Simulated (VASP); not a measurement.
# MgO (I4/mmm) in VASP: single point with HSE06

Aim: the single point of MgO with HSE06.

Program: VASP 6.6.1. These are calculated values, not measurements. Logs are shortened: lines on timing, memory, paths and dates and some standing lists are left out, and cuts for length are marked.

## 1. The cell of the first run

The structure is tetragonal, space group I4/mmm (No. 139). Conventional cell: a = 2.973 Å, b = 2.973 Å, c = 4.428 Å, α = 90.00°, β = 90.00°, γ = 90.00°. Within 2.8 Å of Mg (site symmetry 4/mmm) lie 6 O at 2.10 to 2.21 Å. Within 2.8 Å of O (site symmetry 4/mmm) lie 6 Mg at 2.10 to 2.21 Å.

## 2. Single point, HSE06 (uniaxial y strain +5.3%)

File POSCAR:

```
MgO
1.0
    0.0000000000      2.2137931477      2.1021680256
    2.1021680256      0.0000000000      2.1021680256
    2.1021680256      2.2137931477      0.0000000000
Mg O
1 1
Direct
    0.0000000000      0.0000000000      0.0000000000
    0.5000000000      0.5000000000      0.5000000000
```

File INCAR.step1:

```
SYSTEM = MgO
PREC = Accurate ; ENCUT = 640
EDIFF = 1E-5 ; ISMEAR = 0
SIGMA = 0.01 ; LREAL = .False.
LASPH = .True. ; NELM = 300
ALGO = All ; ISIF = 2
LWAVE = .True. ; GGA = PE
NBANDS = 11 ; GGA_COMPAT = .False.
ISEARCH = 1 ; KPAR = 4
```

File INCAR.step2:

```
SYSTEM = MgO
PREC = Accurate ; ENCUT = 640
EDIFF = 1E-6 ; ISMEAR = 0
SIGMA = 0.01 ; LREAL = .False.
LASPH = .True. ; NELM = 300
ALGO = All ; ISIF = 2
LWAVE = .False. ; LCHARG = .True.
GGA = PE ; LHFCALC = .True.
HFSCREEN = 0.2079 ; PRECFOCK = Normal
LVHAR = .True. ; ISTART = 1
NBANDS = 11 ; GGA_COMPAT = .False.
ISEARCH = 1 ; KPAR = 4
```

File KPOINTS:

```
regular mesh
0
Gamma
  8 8 8
  0 0 0
```

Potentials or basis: VASP PAW PBE potentials, release 64 (Mg, O).

Started as:

```console
$ cat potpaw_PBE.64/Mg/POTCAR potpaw_PBE.64/O/POTCAR > POTCAR
$ cp INCAR.step1 INCAR
$ mpirun -np 4 vasp_std > vasp.out
$ cp INCAR.step2 INCAR
$ mpirun -np 4 vasp_std > vasp.out
```

OUTCAR:

```text
SYSTEM = MgO
   PREC = Accurate
   ENCUT = 640
   EDIFF = 1E-6
   ISMEAR = 0
   LREAL = .False.
   LASPH = .True.
   NELM = 300
   ISIF = 2
   GGA = PE
   LHFCALC = .True.
   HFSCREEN = 0.2079
   PRECFOCK = Normal
   ISTART = 1

 ion  position               nearest neighbor table
   1  0.000  0.000  0.000-   2 2.10   2 2.10   2 2.10   2 2.10   2 2.21   2 2.21
   2  0.500  0.500  0.500-   1 2.10   1 2.10   1 2.10   1 2.10   1 2.21   1 2.21

  LATTYP: Found a body centered tetragonal cell.
 ALAT       =     2.9729145322
 C/A-ratio  =     1.4893083025

  Lattice vectors:

 A1 = (   0.0000000000,  -2.2137931477,   2.1021680256)
 A2 = (   0.0000000000,  -2.2137931477,  -2.1021680256)
 A3 = (   2.1021680256,   2.2137931477,   0.0000000000)

Analysis of symmetry for initial positions (statically):
=====================================================================
 Subroutine PRICEL returns:
 Original cell was already a primitive cell.

 Routine SETGRP: Setting up the symmetry group for a
 body centered tetragonal supercell.

 Subroutine GETGRP returns: Found 16 space group operations
 (whereof 16 operations were pure point group operations)
 out of a pool of 16 trial point group operations.

The static configuration has the point symmetry D_4h.

Analysis of symmetry for dynamics (positions and initial velocities):
=====================================================================
 Subroutine PRICEL returns:
 Original cell was already a primitive cell.

 Routine SETGRP: Setting up the symmetry group for a
 body centered tetragonal supercell.

 Subroutine GETGRP returns: Found 16 space group operations
 (whereof 16 operations were pure point group operations)
 out of a pool of 16 trial point group operations.

The dynamic configuration has the point symmetry D_4h.

 Subroutine INISYM returns: Found 16 space group operations
 (whereof 16 operations are pure point group operations),
 and found     1 'primitive' translations

----------------------------------------------------------------------------------------

                                     Primitive cell

  volume of cell :      19.5660

  direct lattice vectors                    reciprocal lattice vectors
     0.000000000  2.213793148  2.102168026    -0.237849684  0.225856693  0.237849684
     2.102168026  0.000000000  2.102168026     0.237849684 -0.225856693  0.237849684
     2.102168026  2.213793148  0.000000000     0.237849684  0.225856693 -0.237849684

  length of vectors
     3.052865950  2.972914532  3.052865950     0.405161931  0.405161931  0.405161931

[... 101 lines left out ...]
  volume/ion in A,a.u.               =       9.78        66.02
  Fermi-wavevector in a.u.,A,eV,Ry     =   1.215078  2.296165 20.087843  1.476415
  Thomas-Fermi vector in A             =   2.350477
   LORBIT       =      0    0 simple, 1 ext, 2 COOP (PROOUT), +10 PAW based schemes
   GGA     = PE    functional components
   LHFCALC =     T    Hartree Fock is set to
   PRECFOCK=normal    Normal, Fast or Accurate (Low or Medium for compatibility)
   ENCUT4O =  -1.0   cutoff for four orbital integrals eV
   NKREDX  =     1    reduce k-point grid by
   NKREDY  =     1    reduce k-point grid by
   NKREDZ  =     1    reduce k-point grid by
   AEXX    =    0.2500 exact exchange contribution
   HFSCREEN=    0.2079 screening length (either q_TF or 0.3 A-1)
   HFSCREENC=   0.2079 screening length for correlation (either q_TF or 0.3 A-1)
   ENCUTFOCK=  -1.0 apply spherical cutoff to Coloumb kernel
   IVDW    =     0    specifies the selected vdW correction
   LEPSILON=     F    determine dielectric tensor
   LRPA    =     F    only Hartree local field effects (RPA)
 non-spin polarized calculation
 Gauss-broadening in eV      SIGMA  =   0.01
  energy-cutoff  :      640.00
  volume of cell :       19.57
 maximum number of plane-waves:       733
 NGX is ok and might be reduce to    28
   NGX = 13   NGY = 13   NGZ = 13

 number of electron       8.0000002 magnetization

 Free energy of the ion-electron system (eV)
  ---------------------------------------------------
  ext. energy  EPLUGINS =         0.00000000
  ---------------------------------------------------
  free energy    TOTEN  =       -14.17232911 eV

  energy without entropy =      -14.17232911  energy(sigma->0) =      -14.17232911

 E-fermi :   1.7656     XC(G=0):  -8.9225

 val. band max:        1.7035479816   @ k =   0.0000   0.0000   0.0000
 cond. band min:       7.5606981469   @ k =   0.0000   0.0000   0.0000
 fundamental gap:      5.8571501653
 Fermi energy:         1.7655634095

 k-point     1 :       0.0000    0.0000    0.0000
  band No.  band energies     occupation
      1     -16.9766      2.00000
      2       1.5647      2.00000
      3       1.5647      2.00000
      4       1.7035      2.00000
      5       7.5607      0.00000
      6      18.7533      0.00000
      7      19.2870      0.00000
      8      19.2870      0.00000
      9      22.9134      0.00000
     10      23.9783      0.00000
     11      25.6232      0.00000
[... 309 lines left out ...]
 k-point    24 :       0.3750    0.0000    0.1250
  band No.  band energies     occupation
      1     -16.0416      2.00000
      2      -1.9926      2.00000
      3       0.6952      2.00000
      4       0.9542      2.00000
      5      11.3524      0.00000
      6      15.3576      0.00000
      7      18.0118      0.00000
      8      20.5815      0.00000
      9      22.5997      0.00000
     10      26.0616      0.00000
     11      26.3962      0.00000

 [... further k-points ...]

------------------------ aborting loop because EDIFF is reached ----------------------------------------

  FORCE on cell =-STRESS in cart. coord.  units (eV):
  Direction    XX          YY          ZZ          XY          YZ          ZX
  --------------------------------------------------------------------------------------
  -------------------------------------------------------------------------------------
  Total       -0.6871351     -1.5462617     -0.6871351      0.0000000     -0.0000000      0.0000000
  in kB      -56.2666167   -126.6169093    -56.2666167      0.0000000     -0.0000000      0.0000000
  external PRESSURE =     -79.7167143 kB  Pullay stress =       0.0000000 kB

 VOLUME and BASIS-vectors are now :
 -----------------------------------------------------------------------------
  energy-cutoff  :      640.00
  volume of cell :       19.57
      direct lattice vectors                 reciprocal lattice vectors
     0.000000000  2.213793148  2.102168026    -0.237849684  0.225856693  0.237849684
     2.102168026  0.000000000  2.102168026     0.237849684 -0.225856693  0.237849684
     2.102168026  2.213793148  0.000000000     0.237849684  0.225856693 -0.237849684

 POSITION                                       TOTAL-FORCE (eV/Angst)
 -----------------------------------------------------------------------------------
      0.00000      0.00000      0.00000         0.000000     -0.000000      0.000000
      2.10217      2.21379      2.10217         0.000000      0.000000      0.000000
 -----------------------------------------------------------------------------------
    total drift:                               -0.000000      0.000001      0.000000

  FREE ENERGIE OF THE ION-ELECTRON SYSTEM (eV)
  ---------------------------------------------------
  free  energy   TOTEN  =       -14.1723291117 eV

  energy  without entropy=      -14.1723291117  energy(sigma->0) =      -14.17232911
```

It took 43 min on 4 MPI ranks of Intel Xeon Platinum 8259CL at 2.50GHz (Skylake/Cascade Lake), shared host; peak memory 0.3 GiB.

Results:

| Quantity | Value |
| --- | --- |
| Free energy | -14.1723 eV |
| Pressure | -8.0 GPa |
| Band gap on the k mesh | 5.86 eV |

Caveat: the cell differs from its parent crystal (uniaxial y strain +5.3%); the stress differs along the axes, from -13 to -6 GPa; the PAW data sets were made with another functional, which shifts forces and pressure a little.
